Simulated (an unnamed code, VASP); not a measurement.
# Two plane-wave programs on As3S2

Contents of INCAR:

```
PREC = Accurate
ENCUT = 600
EDIFF = 1E-7
ISMEAR = 0
SIGMA = 0.1
LREAL = F
LASPH = T
NELM = 80
ALGO = Normal
ISIF = 3
LWAVE = F
LCHARG = F
GGA = PE
IBRION = 2
NSW = 100
EDIFFG = -0.01
```

The input KPOINTS:

```
Automatic mesh
0
Gamma
  12 12 8
```

POSCAR

```
As3S2
1.0
    4.7815319030      0.0000000000      0.0000000000
   -2.3907659515      4.1409280970      0.0000000000
    0.0000000000      0.0000000000      5.4740414408
As S
3 2
Direct
    0.0000000000      0.0000000000      0.0000000000
    0.3333333333      0.6666666667      0.7773753980
    0.6666666667      0.3333333333      0.2226246020
    0.3333333333      0.6666666667      0.2120893171
    0.6666666667      0.3333333333      0.7879106829
```

Input for the unnamed code:

```yaml
crystal:
  lattice:
    - [4.781531903, 0.0, 0.0]
    - [-2.3907659515, 4.140928097, 0.0]
    - [0.0, 0.0, 5.4740414408]
  atoms:
    - { symbol: As, position: [0.0, 0.0, 0.0] }
    - { symbol: As, position: [0.3333333333, 0.6666666667, 0.777375398] }
    - { symbol: As, position: [0.6666666667, 0.3333333333, 0.222624602] }
    - { symbol: S, position: [0.3333333333, 0.6666666667, 0.2120893171] }
    - { symbol: S, position: [0.6666666667, 0.3333333333, 0.7879106829] }
basis:
  ecutwfc: 420
kpoints:
  mp_grid: { grid: [12, 12, 8] }
hamiltonian:
  xc: pbe
scf:
  occupations: { method: gaussian, width: 0.1 }
output:
  forces: true
  stress: true
  eigenvalues: true
relax:
  adjacent_minimum: "off"
  f_tol: 0.01
  max_steps: 80
  cell: { stress_tol: 0.05 }
```

Alike in both runs: task relaxation of cell and atoms; functional PBE; k mesh 12 × 12 × 8; occupations gaussian, width 0.1 eV; no spin polarisation.

```csv
,VASP,unnamed code
version,VASP 6.6.1,unnamed code
potentials or method,"VASP PAW PBE potentials, release 64 (As, S), cutoff 600 eV","scalar-relativistic, plane waves, PAW"
valence electrons in the cell,27,57
```

|  | VASP | unnamed code | unnamed code less VASP |
| --- | --- | --- | --- |
| gap on the k mesh at the Fermi level, each at its own relaxed structure (eV) | none | none | - |
| relaxed volume (Å³/atom) | 25.11 | 25.21 | +0.105 |
| relaxed length of the cell vector where the two differ most in proportion (Å) | 5.931 | 5.950 | +0.0188 |

A gap of «none» marks a metal or a gap that the smearing closes. VASP's potentials hold 27 valence electrons a cell and the unnamed code's 57, so a difference there can come from the potentials and not from the codes.

Noted on VASP's run: the volume moved by over 15 %.

How long it took:

|  | unnamed code | VASP |
| --- | --- | --- |
| wall time | 8.3 min | not given |
| run on | 1 thread | 1 core |
| processor | Arm Neoverse V1 | Intel Xeon 8259CL |
| launch command | `dft run input.yaml --threads 1 --pin off --max-ram 2560MiB --backend cpu --events-out ev --progress --plain --runs-dir out` | `mpirun -np 1 vasp_std > vasp.out` |

Each time is that of a single run on a host shared with other jobs, which can slow it. The unnamed code's time covers its whole relaxation, of 14 steps. The unnamed code was a development build.
